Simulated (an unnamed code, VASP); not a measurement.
## Ta: VASP beside the unnamed code

```
CELL_PARAMETERS angstrom
-1.62348 1.62348 1.62348
1.62348 -1.62348 1.62348
1.62348 1.62348 -1.62348
ATOMIC_POSITIONS crystal
Ta 0.00000 0.00000 0.00000
```

Alike in both runs: task relaxation of cell and atoms; functional LDA; k mesh 16 × 16 × 16; occupations gaussian, width 0.1 eV; no spin polarisation.

|  | VASP | unnamed code |
| --- | --- | --- |
| version | VASP 6.6.1 | unnamed code |
| potentials or method | VASP PAW LDA potentials, release 64 (Ta_pv), cutoff 600 eV | scalar-relativistic, plane waves, PAW |
| valence electrons in the cell | 11 | 13 |

The unnamed code gave:

* gap on the k mesh at the Fermi level, each at its own relaxed structure (eV): none
* relaxed volume (Å³/atom): 17.21
* relaxed cell length with the largest relative difference (Å): 2.817

Task: What did VASP give for the same quantities?

Result: gap on the k mesh at the Fermi level, each at its own relaxed structure (eV): none; relaxed volume (Å³/atom): 17.27; relaxed cell length with the largest relative difference (Å): 2.820.

LDA's correlation is that of Perdew and Zunger in VASP and of Perdew and Wang (1992) in the unnamed code. A gap of «none» marks a metal or a gap that the smearing closes. VASP's potentials hold 11 valence electrons a cell and the unnamed code's 13, so a difference there can come from the potentials and not from the codes.

Spin-orbit coupling is off throughout.

How long it took:

- unnamed code: 4.2 s of wall time on 3 threads of an Intel Xeon at 2.3 GHz, started by `dft run input.yaml --threads 3 --pin off --max-ram 6144MiB --backend cpu --events-out ev --progress --plain --runs-dir out`.

Each run was timed once on a host shared with other jobs, which can slow it. The unnamed code's time covers its whole relaxation, of 5 steps. The unnamed code was a development build.
